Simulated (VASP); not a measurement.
A run of VASP 6.6.1 is set up as follows.

The input INCAR:

```
SYSTEM = Pt4C
PREC = Accurate
ENCUT = 520
EDIFF = 1E-6
ISMEAR = 0
SIGMA = 0.1
LREAL = .False.
LASPH = .True.
NELM = 200
ALGO = Normal
ISIF = 2
LWAVE = .False.
LCHARG = .False.
ISPIN = 2
MAGMOM = 0 0 0 0 2
LORBIT = 11
LMAXMIX = 4
LDIPOL = .True.
IDIPOL = 3
DIPOL = 0.5 0.5 0.329
GGA = PS
NBANDS = 34
GGA_COMPAT = .False.
NELMDL = -8
```

File KPOINTS:

```
regular mesh
0
Gamma
  10 7 1
  0 0 0
```

Contents of POSCAR:

```
Pt4C
1.0
    2.7704032196      0.0000000000      0.0000000000
    0.0000000000      3.9179418064      0.0000000000
    0.0000000000      0.0000000000     21.0969749094
Pt C
4 1
Direct
    0.5000000000      0.5000000000      0.1896006426
    0.0000000000      0.0000000000      0.2552594214
    0.5000000000      0.5000000000      0.3256256435
    0.0000000000      0.0000000000      0.3837979115
    0.0000000000      0.1666666667      0.4913962762
```

Potentials or basis: VASP PAW PBE potentials, release 64 (Pt, C).

Command:

```bash
$ cat potpaw_PBE.64/Pt/POTCAR potpaw_PBE.64/C/POTCAR > POTCAR
$ mpirun -np 1 vasp_std > vasp.out
```

Task: Predict the largest force.

Result: 4.049 eV/Å.

Task: What does it give for the net moment?

Result: 0.00 μB per cell.

Task: What does it give for the band gap on the k mesh?

Result: Zero (filled and empty bands overlap).

Forces on the atoms (eV/Å):
```
Pt   0.000  0.002  0.937
Pt   0.000 -0.108 -0.840
Pt   0.000  0.109 -0.147
Pt   0.000  1.131  3.888
C    0.000 -1.134 -3.838
```

Caveat: the PAW data sets were made with another functional, which shifts forces and pressure a little; spin-orbit coupling is left out, which moves the levels of the heavy elements.

A run of the PBEsol single point behind this (5 atoms in its input) took 18 min of wall time on one MPI rank of Intel Xeon 6975P-C (Granite Rapids). The host was shared with other jobs.
